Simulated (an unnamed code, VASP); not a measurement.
Two plane-wave programs on GaH

```
CELL_PARAMETERS angstrom
-1.86467 1.86467 1.85794
1.86467 -1.86467 1.85794
1.86467 1.86467 -1.85794
ATOMIC_POSITIONS crystal
Ga 0.00000 0.00000 0.00000
H 0.50000 0.50000 0.00000
```

Alike in both runs: functional PBE; k mesh 6 × 6 × 6; occupations gaussian, width 0.15 eV; no spin polarisation.

The unnamed code relaxed the structure, and its values are those at the end. VASP's run is a single point on that final structure, the one shown.

```csv
,VASP,unnamed code
version,VASP 6.6.1,unnamed code
potentials or method,"VASP PAW PBE potentials, release 64 (Ga_d, H)","scalar-relativistic, plane waves, PAW"
plane-wave cutoff (eV),500,420
valence electrons in the cell,14,14
```

|  | VASP | unnamed code | unnamed code less VASP |
| --- | --- | --- | --- |
| gap on the k mesh at the Fermi level (eV) | none | none | - |
| pressure (GPa) | 0.0 | -0.1 | -0.04 |

A gap of «none» marks a metal or a gap that the smearing closes. With one functional, cell and mesh, what is left measures potentials, basis and numerics.

The k mesh is coarse, so the values compare programs but aren't converged.

Time and hardware:

- unnamed code: 8.8 s of wall time on 1 thread of an Arm Neoverse V1, started by `dft run input.yaml --threads 1 --pin off --max-ram 2560MiB --backend cpu --events-out ev --progress --plain --runs-dir out`.

Each time is that of a single run on a shared host, so it is rough. The unnamed code's time covers its whole relaxation, of 10 steps. The unnamed code was a development build. These times show the scale of the cost.
